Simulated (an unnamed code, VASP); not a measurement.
One calculation of Ag, two programs

Contents of INCAR:

```
SYSTEM = Ag
PREC     = Accurate       ! precision mode
ENCUT    = 520            ! plane-wave cutoff, eV
EDIFF    = 1E-6           ! SCF threshold, eV
ISMEAR   = -1             ! smearing method
SIGMA    = 0.08           ! smearing width, eV
LREAL    = .False.        ! projectors in reciprocal space
LASPH    = .True.         ! aspherical terms in the spheres
NELM     = 80             ! most SCF steps
ALGO     = Normal         ! electronic algorithm
ISIF     = 2              ! what is computed and relaxed
LWAVE    = .False.        ! write WAVECAR
LCHARG   = .False.        ! write CHGCAR
GGA      = CA             ! functional
NBANDS   = 30             ! bands
```

Contents of KPOINTS:

```
regular mesh
0
Gamma
  14 14 4
  0 0 0
```

POSCAR

```
Ag
1.0
    2.9428054153      0.0000000000      0.0000000000
   -1.4714027076      2.5485442481      0.0000000000
    0.0000000000      0.0000000000     10.1961282242
Ag
4
Direct
    0.3333333333      0.6666666667      0.2500000000
    0.6666666667      0.3333333333      0.7500000000
    0.0000000000      0.0000000000      0.0000000000
    0.0000000000      0.0000000000      0.5000000000
```

Input for the unnamed code:

```yaml
crystal:
  lattice:
    - [2.9428054153, 0.0, 0.0]
    - [-1.4714027076, 2.5485442481, 0.0]
    - [0.0, 0.0, 10.1961282242]
  atoms:
    - { symbol: Ag, position: [0.3333333333, 0.6666666667, 0.25] }
    - { symbol: Ag, position: [0.6666666667, 0.3333333333, 0.75] }
    - { symbol: Ag, position: [0.0, 0.0, 0.0] }
    - { symbol: Ag, position: [0.0, 0.0, 0.5] }
kpoints:
  mp_grid: { grid: [14, 14, 4] }
  band_path:
    path:
      - [0.0, 0.0, 0.0]
      - [0.5, 0.0, 0.0]
      - [0.3333333333, 0.3333333333, 0.0]
      - [0.0, 0.0, 0.0]
      - [0.0, 0.0, 0.5]
      - [0.5, 0.0, 0.5]
      - [0.3333333333, 0.3333333333, 0.5]
      - [0.0, 0.0, 0.5]
      - [0.5, 0.0, 0.5]
    npoints: 5
scf:
  occupations: { method: fermi_dirac, width: 0.08 }
hamiltonian:
  xc: lda
  pseudopotentials: { kind: all_electron, lapw: { basis_error: 0.0005 } }
output:
  forces: true
  stress: true
  eigenvalues: true
```

Change from the starting cell: volume scaled by 1.06.

Alike in both runs: task single point; functional LDA; k mesh 14 × 14 × 4; occupations fermi-dirac, width 0.08 eV; no spin polarisation.

```csv
,VASP,unnamed code
version,VASP 6.6.1,unnamed code
potentials or method,"VASP PAW LDA potentials, release 64 (Ag), cutoff 520 eV","all-electron LAPW, scalar-relativistic"
```

|  | VASP | unnamed code | unnamed code less VASP |
| --- | --- | --- | --- |
| pressure (GPa) | -14.2 | -14.4 | -0.16 |
| traceless stress, the component that is largest in VASP (GPa) | -1.68 | -1.65 | +0.031 |

LDA's correlation is that of Perdew and Zunger in VASP and of Perdew and Wang (1992) in the unnamed code. The unnamed code ran all-electron here, and VASP with PAW potentials.

Time and hardware:

- unnamed code: 65 s of wall time on 1 thread of an Arm Neoverse V2, started by `dft run input.yaml --threads 1 --pin off --max-ram 6144MiB --backend cpu --events-out ev --progress --plain --runs-dir out`.

Each time is that of a single run on a shared host, so it is rough. A run may also have computed things that aren't shown. The unnamed code was a development build. These times show the scale of the cost.
